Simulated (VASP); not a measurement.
# GaN in VASP: single point with PBE+D3(BJ)

Aim: the single point of GaN with PBE+D3(BJ).

Program: VASP 6.6.1. These are calculated values, not measurements. Logs are shortened: lines on timing, memory, paths and dates and some standing lists are left out, and cuts for length are marked.

## Step 1: The cell of the first run

The cell holds a slab with vacuum, 4 atoms: a = 3.207 Å, b = 3.207 Å, c = 17.500 Å, α = 90.00°, β = 90.00°, γ = 120.00°.

## Step 2: Single point, PBE+D3(BJ) (layers slid over each other)

Contents of INCAR:

```
ALGO = Normal
DIPOL = 0.5 0.5 0.372
EDIFF = 1E-6
ENCUT = 520
GGA = PE
GGA_COMPAT = False
IDIPOL = 3
ISIF = 2
ISMEAR = 0
IVDW = 12
LASPH = True
LCHARG = False
LDIPOL = True
LREAL = False
LWAVE = False
NBANDS = 26
NELM = 120
NELMDL = -8
PREC = Accurate
SIGMA = 0.05
```

Contents of KPOINTS:

```
k-points
0
Gamma
  9 9 1
```

Contents of POSCAR:

```
GaN
1.0
    3.2065727982      0.0000000000      0.0000000000
   -1.6032863991      2.7769735023      0.0000000000
    0.0000000000      0.0000000000     17.5000000000
Ga N
2 2
Direct
    0.3333333333      0.6666666667      0.2571428571
    0.8333333333      0.6666666667      0.4868571429
    0.6666666667      0.3333333333      0.2571428571
    0.5000000000      1.0000000000      0.4868571429
```

Potentials or basis: VASP PAW PBE potentials, release 64 (Ga_d, N).

Started as:

```sh
$ cat potpaw_PBE.64/Ga_d/POTCAR potpaw_PBE.64/N/POTCAR > POTCAR
$ mpirun -np 1 vasp_std > vasp.out
```

OUTCAR:

```text
EDIFF = 1E-6
   ENCUT = 520
   GGA = PE
   ISIF = 2
   ISMEAR = 0
   IVDW = 12
   LASPH = True
   LREAL = False
   NELM = 120
   NELMDL = -8
   PREC = Accurate
 IVDW          = 12

 ion  position               nearest neighbor table
   1  0.333  0.667  0.257-   3 1.85   3 1.85   3 1.85
   2  0.833  0.667  0.487-   4 1.85   4 1.85   4 1.85
   3  0.667  0.333  0.257-   1 1.85   1 1.85   1 1.85
   4  0.500  0.000  0.487-   2 1.85   2 1.85   2 1.85

  LATTYP: Found a hexagonal cell.
 ALAT       =     3.2065727982
 C/A-ratio  =     5.4575402155

  Lattice vectors:

 A1 = (   3.2065727982,   0.0000000000,   0.0000000000)
 A2 = (  -1.6032863991,   2.7769735023,   0.0000000000)
 A3 = (   0.0000000000,   0.0000000000,  17.5000000000)

Analysis of symmetry for initial positions (statically):
=====================================================================
 Subroutine PRICEL returns:
 Original cell was already a primitive cell.

 Routine SETGRP: Setting up the symmetry group for a
 hexagonal supercell.

 Subroutine GETGRP returns: Found  4 space group operations
 (whereof  2 operations were pure point group operations)
 out of a pool of 24 trial point group operations.

The static configuration has the point symmetry C_1h.
 The point group associated with its full space group is C_2h.

Analysis of symmetry for dynamics (positions and initial velocities):
=====================================================================
 Subroutine PRICEL returns:
 Original cell was already a primitive cell.

 Routine SETGRP: Setting up the symmetry group for a
 hexagonal supercell.

 Subroutine GETGRP returns: Found  4 space group operations
 (whereof  2 operations were pure point group operations)
 out of a pool of 24 trial point group operations.

The dynamic configuration has the point symmetry C_1h.
 The point group associated with its full space group is C_2h.

 Subroutine INISYM returns: Found  4 space group operations
 (whereof  2 operations are pure point group operations),
 and found     1 'primitive' translations

----------------------------------------------------------------------------------------

                                     Primitive cell

  volume of cell :     155.8299

  direct lattice vectors                    reciprocal lattice vectors
     3.206572798  0.000000000  0.000000000     0.311859441  0.180052132  0.000000000
    -1.603286399  2.776973502  0.000000000     0.000000000  0.360104264  0.000000000
     0.000000000  0.000000000 17.500000000     0.000000000  0.000000000  0.057142857

  length of vectors
     3.206572798  3.206572798 17.500000000     0.360104264  0.360104264  0.057142857

  position of ions in fractional coordinates (direct lattice)
     0.333333333  0.666666667  0.257142857
     0.833333333  0.666666667  0.486857143
     0.666666667  0.333333333  0.257142857
     0.500000000  0.000000000  0.486857143

  ion indices of the primitive-cell ions
   primitive index   ion index
                 1           1
                 2           2
                 3           3
                 4           4

----------------------------------------------------------------------------------------

 KPOINTS: k-points

Automatic generation of k-mesh.
 Grid dimensions read from file:
 generate k-points for:    9    9    1

 Generating k-lattice:

  Cartesian coordinates                     Fractional coordinates (reciprocal lattice)
     0.034651049  0.020005792  0.000000000     0.111111111 -0.000000000  0.000000000
     0.000000000  0.040011585  0.000000000     0.000000000  0.111111111  0.000000000
     0.000000000  0.000000000  0.057142857     0.000000000  0.000000000  1.000000000

  Length of vectors
     0.040011585  0.040011585  0.057142857

  Shift w.r.t. Gamma in fractional coordinates (k-lattice)
     0.000000000  0.000000000  0.000000000

 Subroutine IBZKPT returns following result:
 ===========================================

 Found     25 irreducible k-points:

 Following reciprocal coordinates:
            Coordinates               Weight
  0.000000  0.000000  0.000000      1.000000
  0.111111  0.000000  0.000000      4.000000
  0.000000  0.111111  0.000000      2.000000
  0.222222 -0.000000  0.000000      4.000000
  0.000000  0.222222  0.000000      2.000000
  0.333333  0.000000  0.000000      4.000000
[... 16 lines left out ...]
 -0.222222 -0.444444  0.000000      4.000000
  0.444444  0.333333  0.000000      4.000000
   k-points           NKPTS =     25   k-points in BZ     NKDIM =     25   number of bands    NBANDS=     26
   number of dos      NEDOS =    301   number of ions     NIONS =      4
   total plane-waves  NPLWV =  80640
   dimension x,y,z NGX =    24 NGY =   24 NGZ =  140
   dimension x,y,z NGXF=    48 NGYF=   48 NGZF=  280
   ions per type =               2   2
   NGX,Y,Z   is equivalent  to a cutoff of  12.44, 12.44, 13.30 a.u.
   NGXF,Y,Z  is equivalent  to a cutoff of  24.89, 24.89, 26.60 a.u.
 SYSTEM =  unknown system
   PREC   = accura    normal or accurate (medium, high low for compatibility)
   ISTART =      0    job   : 0-new  1-cont  2-samecut
   ICHARG =      2    charge: 1-file 2-atom 10-const
   ISPIN  =      1    spin polarized calculation?
   LNONCOLLINEAR =      F non collinear calculations
   LSORBIT =      F    spin-orbit coupling
   LASPH  =      T    aspherical Exc in radial PAW
   ENCUT  =  520.0 eV  38.22 Ry    6.18 a.u.   5.96  5.96 32.54*2*pi/ulx,y,z
   NELM   =    120;   NELMIN=  2; NELMDL= -8     # of ELM steps
   EDIFF  = 0.1E-05   stopping-criterion for ELM
   LREAL  =      F    real-space projection
   EDIFFG = 0.1E-04   stopping-criterion for IOM
   NSW    =      0    number of steps for IOM
   IBRION =     -1    ionic relax: 0-MD 1-quasi-New 2-CG
   NFREE  =      0    steps in history (QN), initial steepest desc. (CG)
   ISIF   =      2    stress and relaxation
   ISYM   =      2    0-nonsym 1-usesym 2-fastsym
   POTIM  = 0.5000    time-step for ionic-motion
   TEBEG  =    0.0;   TEEND  =   0.0 temperature during run
   PSTRESS=    0.0 pullay stress
   NELECT =      36.0000    total number of electrons
   NUPDOWN=      -1.0000    fix difference up-down
   EMIN   =  10.00;   EMAX   =-10.00  energy-range for DOS
   EFERMI =   0.00;   METHOD = LEGACY
   ISMEAR =     0;   SIGMA  =   0.05  broadening in eV -4-tet -1-fermi 0-gaus
   EFERMI_NEDOS =   21; number of points for ismear=-14 and -15
   IALGO  =     38    algorithm
   IMIX   =      4    mixing-type and parameters
     AMIX     =   0.40;   BMIX     =  1.00
     AMIX_MAG =   1.60;   BMIX_MAG =  1.00
  volume/ion in A,a.u.               =      38.96       262.90
  Fermi-wavevector in a.u.,A,eV,Ry     =   1.004520  1.898268 13.729108  1.009061
  Thomas-Fermi vector in A             =   2.137141
   LORBIT       =      0    0 simple, 1 ext, 2 COOP (PROOUT), +10 PAW based schemes
   GGA     = PE    functional components
   LHFCALC =     F    Hartree Fock is set to
   AEXX    =    0.0000 exact exchange contribution
   IVDW    =    12    specifies the selected vdW correction
   LEPSILON=     F    determine dielectric tensor
   LRPA    =     F    only Hartree local field effects (RPA)
 non-spin polarized calculation
 Gauss-broadening in eV      SIGMA  =   0.05
  energy-cutoff  :      520.00
  volume of cell :      155.83
 maximum number of plane-waves:      4254
   NGX = 11   NGY = 11   NGZ = 65

 dipolmoment           0.000000      0.000000      0.000024 electrons x Angstroem

 number of electron      35.9999987 magnetization

 dipolmoment           0.000000      0.000000     -0.000003 electrons x Angstroem

 Free energy of the ion-electron system (eV)
  ---------------------------------------------------
  ext. energy  EPLUGINS =         0.00000000
  ---------------------------------------------------
  free energy    TOTEN  =       -22.92015880 eV

  energy without entropy =      -22.92015880  energy(sigma->0) =      -22.92015880

 E-fermi :  -1.9384     XC(G=0):  -4.5426

 val. band max:       -2.2167640551   @ k =   0.3333   0.3333   0.0000
 cond. band min:      -0.4153336325   @ k =   0.0000   0.0000   0.0000
 fundamental gap:      1.8014304227
 Fermi energy:        -1.9383979579

 k-point     1 :       0.0000    0.0000    0.0000
  band No.  band energies     occupation
      1     -17.5887      2.00000
      2     -17.5698      2.00000
      3     -15.6522      2.00000
      4     -15.6521      2.00000
      5     -15.6519      2.00000
      6     -15.6518      2.00000
[... 18 lines left out ...]
     25       5.2704      0.00000
     26       7.3629      0.00000

 k-point     2 :       0.1111    0.0000    0.0000
  band No.  band energies     occupation
      1     -17.4956      2.00000
      2     -17.4783      2.00000
      3     -15.6581      2.00000
      4     -15.6574      2.00000
      5     -15.6175      2.00000
      6     -15.6175      2.00000
[... 18 lines left out ...]
     25       5.3290      0.00000
     26       7.5882      0.00000

 k-point     3 :       0.0000    0.1111    0.0000
  band No.  band energies     occupation
      1     -17.4956      2.00000
      2     -17.4783      2.00000
      3     -15.6581      2.00000
      4     -15.6575      2.00000
      5     -15.6177      2.00000
      6     -15.6173      2.00000
[... 572 lines left out ...]
 k-point    23 :      -0.2222   -0.4444    0.0000
  band No.  band energies     occupation
      1     -16.8831      2.00000
      2     -16.8774      2.00000
      3     -15.6253      2.00000
      4     -15.6229      2.00000
      5     -15.5177      2.00000
      6     -15.5142      2.00000
[... 18 lines left out ...]
     25       6.6077      0.00000
     26       7.6033      0.00000

 k-point    24 :       0.4444    0.3333    0.0000
  band No.  band energies     occupation
      1     -16.8835      2.00000
      2     -16.8767      2.00000
      3     -15.6246      2.00000
      4     -15.6237      2.00000
      5     -15.5169      2.00000
      6     -15.5155      2.00000
[... 18 lines left out ...]
     25       7.0422      0.00000
     26       7.6213      0.00000

 [... further k-points ...]

------------------------ aborting loop because EDIFF is reached ----------------------------------------

 vacuum level on the upper side and lower side of the slab       (xc-potential included)        -0.179        -0.181

 Edisp (eV)   -0.47924

 E8    (eV) :    -0.1988

  FORCE on cell =-STRESS in cart. coord.  units (eV):
  Direction    XX          YY          ZZ          XY          YZ          ZX
  --------------------------------------------------------------------------------------
  -------------------------------------------------------------------------------------
  Total      -0.19028    -0.18524    -0.35276     0.00000    -0.15271     0.00000
  in kB      -1.95642    -1.90455    -3.62688     0.00000    -1.57007     0.00000
  external pressure =       -2.50 kB  Pullay stress =        0.00 kB

 VOLUME and BASIS-vectors are now :
 -----------------------------------------------------------------------------
  energy-cutoff  :      520.00
  volume of cell :      155.83
      direct lattice vectors                 reciprocal lattice vectors
     3.206572798  0.000000000  0.000000000     0.311859441  0.180052132  0.000000000
    -1.603286399  2.776973502  0.000000000     0.000000000  0.360104264  0.000000000
     0.000000000  0.000000000 17.500000000     0.000000000  0.000000000  0.057142857

 POSITION                                       TOTAL-FORCE (eV/Angst)
 -----------------------------------------------------------------------------------
     -0.00000      1.85132      4.50000         0.000000      0.006114      0.080656
      1.60329      1.85132      8.52000         0.000000     -0.006114     -0.080656
      1.60329      0.92566      4.50000         0.000000      0.031970      0.000744
      1.60329      0.00000      8.52000         0.000000     -0.031970     -0.000744
 -----------------------------------------------------------------------------------
    total drift:                               -0.000000      0.000000     -0.000347

  FREE ENERGIE OF THE ION-ELECTRON SYSTEM (eV)
  ---------------------------------------------------
  free  energy   TOTEN  =       -23.3993976307 eV

  energy  without entropy=      -23.3993976307  energy(sigma->0) =      -23.39939763

 vacuum level on the upper side and lower side of the slab         2.873         2.871
```

Wall time 3 min (1 thread of Intel Xeon 8481C, shared host); peak memory 0.31 GiB.

What came out:

| Property | Result |
| --- | --- |
| Free energy | -23.3994 eV |
| Largest force | 0.081 eV/Å |
| Band gap on the k mesh | 1.80 eV (least direct gap 2.18 eV) |
| Dispersion energy per atom | -0.120 eV |

Forces on the atoms (eV/Å):
```
Ga   0.000  0.006  0.081
Ga   0.000 -0.006 -0.081
N    0.000  0.032  0.001
N    0.000 -0.032 -0.001
```

Caveat: the cell differs from its parent crystal (layers slid over each other).
